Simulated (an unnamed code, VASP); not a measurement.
# Ti2W3 in VASP and in the unnamed code

```
Ti W
1.0
     2.24951    1.29875    4.59923
    -2.24951    1.29875    4.59923
     0.00000   -2.59751    4.59923
Ti W
2 3
Direct
  0.79690 0.79690 0.79690
  0.20310 0.20310 0.20310
  0.40295 0.40295 0.40295
  0.59705 0.59705 0.59705
  0.00000 0.00000 0.00000
```

Alike in both runs: functional PBE; k mesh 12 × 12 × 12; occupations gaussian, width 0.1 eV; no spin polarisation.

The unnamed code relaxed the structure, and its values are those at the end. VASP's run is a single point on that final structure, the one shown.

```csv
,VASP,unnamed code
version,VASP 6.6.1,unnamed code
potentials or method,"VASP PAW PBE potentials, release 64 (Ti_sv, W_sv)","scalar-relativistic, plane waves, PAW"
plane-wave cutoff (eV),520,420
valence electrons in the cell,66,66
```

```tsv
	VASP	unnamed code	unnamed code less VASP
gap on the k mesh at the Fermi level (eV)	none	none	-
pressure (GPa)	0.2	0.0	-0.16
rms of the force components (eV/Å)	0.005	0.000	-0.0042
```

A gap of «none» marks a metal or a gap that the smearing closes. The functional is the same, so the differences come from potentials, cutoffs and numerics.

Spin-orbit coupling is off throughout.

Time and hardware:

- unnamed code: 56 s of wall time on 1 thread of an Intel Xeon Platinum 8375C (Ice Lake), started by `dft run input.yaml --threads 1 --pin off --max-ram 3072MiB --backend cpu --events-out ev --progress --plain --runs-dir out`.

Each time is that of a single run on a host shared with other jobs, which can slow it. The unnamed code's time covers its whole relaxation, of 2 steps. The unnamed code was a development build.
